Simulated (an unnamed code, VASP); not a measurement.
**As: VASP beside the unnamed code**

```
As
1.0
     1.87999    1.08541    3.32765
    -1.87999    1.08541    3.32765
     0.00000   -2.17082    3.32765
As
2
Cartesian
  0.0000 0.0000 7.6820
  0.0000 0.0000 2.3009
```

Alike in both runs: task single point; functional LDA; k mesh 10 × 10 × 10; occupations methfessel-paxton of order 1, width 0.3 eV; no spin polarisation.

```csv
,VASP,unnamed code
version,VASP 6.6.1,unnamed code
potentials or method,"VASP PAW LDA potentials, release 64 (As), cutoff 500 eV","plane waves (420 eV) with PAW, scalar-relativistic"
valence electrons in the cell,10,30
```

The unnamed code gave:

* pressure (GPa): 0.0
* traceless stress, the component that is largest in VASP (GPa): -0.08

Task: Which values does VASP return?

Result: Pressure (GPa): 0.5; traceless stress, the component that is largest in VASP (GPa): -0.20.

LDA's correlation is that of Perdew and Zunger in VASP and of Perdew and Wang (1992) in the unnamed code. VASP's potentials hold 10 valence electrons a cell and the unnamed code's 30, so a difference there can come from the potentials and not from the codes.

Time and hardware:

|  | VASP | unnamed code |
| --- | --- | --- |
| wall time | not given | 3.6 s |
| run on | 1 core | 2 threads |
| processor | AMD EPYC 9R45 (Zen 5) | Arm Neoverse V1 |
| launch command | `mpirun -np 1 vasp_std > vasp.out` | `dft run input.yaml --threads 2 --pin off --max-ram 5120MiB --backend cpu --events-out ev --progress --plain --runs-dir out` |

Each run was timed once on a shared host, so it is rough. A run may also have computed things that aren't shown. The unnamed code was a development build.
